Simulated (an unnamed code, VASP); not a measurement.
**One calculation of Si2W, two programs**

Contents of INCAR:

```
  PREC = Accurate
  ENCUT = 520
  EDIFF = 1E-7
  ISMEAR = 0
  SIGMA = 0.03
  LREAL = False
  LASPH = True
  NELM = 100
  ALGO = Normal
  ISIF = 2
  LWAVE = False
  LCHARG = True
  GGA = PE
  LELF = True
  LVHAR = True
  NBANDS = 43
```

The input KPOINTS:

```
Automatic mesh
0
Gamma
  9 9 6
```

File POSCAR:

```
Si2W
1.0
    4.5661651910      0.0000000000      0.0000000000
   -2.2830825955      3.9544150533      0.0000000000
    0.0000000000      0.0000000000      6.7880611730
Si W
6 3
Direct
    0.8425991990      0.6851983979      0.5000000000
    0.1574008010      0.8425991990      0.8333333333
    0.6851983979      0.8425991990      0.1666666667
    0.1574008010      0.3148016021      0.5000000000
    0.8425991990      0.1574008010      0.8333333333
    0.3148016021      0.1574008010      0.1666666667
    0.0000000000      0.5000000000      0.1666666667
    0.5000000000      0.5000000000      0.8333333333
    0.5000000000      0.0000000000      0.5000000000
```

Input for the unnamed code:

```yaml
crystal:
  lattice:
    - [4.566165191, 0.0, 0.0]
    - [-2.2830825955, 3.9544150533, 0.0]
    - [0.0, 0.0, 6.788061173]
  atoms:
    - { symbol: Si, position: [0.842599199, 0.6851983979, 0.5] }
    - { symbol: Si, position: [0.157400801, 0.842599199, 0.8333333333] }
    - { symbol: Si, position: [0.6851983979, 0.842599199, 0.1666666667] }
    - { symbol: Si, position: [0.157400801, 0.3148016021, 0.5] }
    - { symbol: Si, position: [0.842599199, 0.157400801, 0.8333333333] }
    - { symbol: Si, position: [0.3148016021, 0.157400801, 0.1666666667] }
    - { symbol: W, position: [0.0, 0.5, 0.1666666667] }
    - { symbol: W, position: [0.5, 0.5, 0.8333333333] }
    - { symbol: W, position: [0.5, 0.0, 0.5] }
basis:
  ecutwfc: 420
kpoints:
  mp_grid: { grid: [9, 9, 6] }
hamiltonian:
  xc: pbe
  pseudopotentials: { kind: paw, paw: { folder: soft_1 } }
scf:
  occupations: { method: gaussian, width: 0.03 }
output:
  forces: true
  stress: true
  eigenvalues: true
```

Alike in both runs: task single point; functional PBE; k mesh 9 × 9 × 6; occupations gaussian, width 0.03 eV; no spin polarisation.

|  | VASP | unnamed code |
| --- | --- | --- |
| version | VASP 6.6.1 | unnamed code |
| potentials or method | VASP PAW PBE potentials, release 64 (Si, W_sv) | scalar-relativistic, plane waves, PAW |
| plane-wave cutoff (eV) | 520 | 420 |
| valence electrons in the cell | 66 | 66 |

The unnamed code gave:

```
gap on the k mesh at the Fermi level (eV)                     : 0.07
least direct gap on the mesh (eV)                             : 0.83
pressure (GPa)                                                : 0.2
traceless stress, the component that is largest in VASP (GPa) : -5.85
rms of the force components (eV/Å)                            : 0.462
```

Task: What did VASP give for the same quantities?

Result: gap on the k mesh at the Fermi level (eV): 0.07; least direct gap on the mesh (eV): 0.83; pressure (GPa): 0.2; traceless stress, the component that is largest in VASP (GPa): -5.86; rms of the force components (eV/Å): 0.460.

Atom by atom the forces differ by 0.002 eV/Å (rms over components). The functional is the same, so the differences come from potentials, cutoffs and numerics.

Neither program's run includes spin-orbit coupling.

Run times:

- unnamed code: 1.6 s of wall time on 4 threads of an AMD EPYC 9R45 (Zen 5), started by `dft run input.yaml --threads 4 --pin off --max-ram 8192MiB --backend cpu --events-out ev --progress --plain --runs-dir out`.

Each time is that of a single run on a host shared with other jobs, which can slow it. A run may also have computed things that aren't shown. The unnamed code was a development build. These times show the scale of the cost.
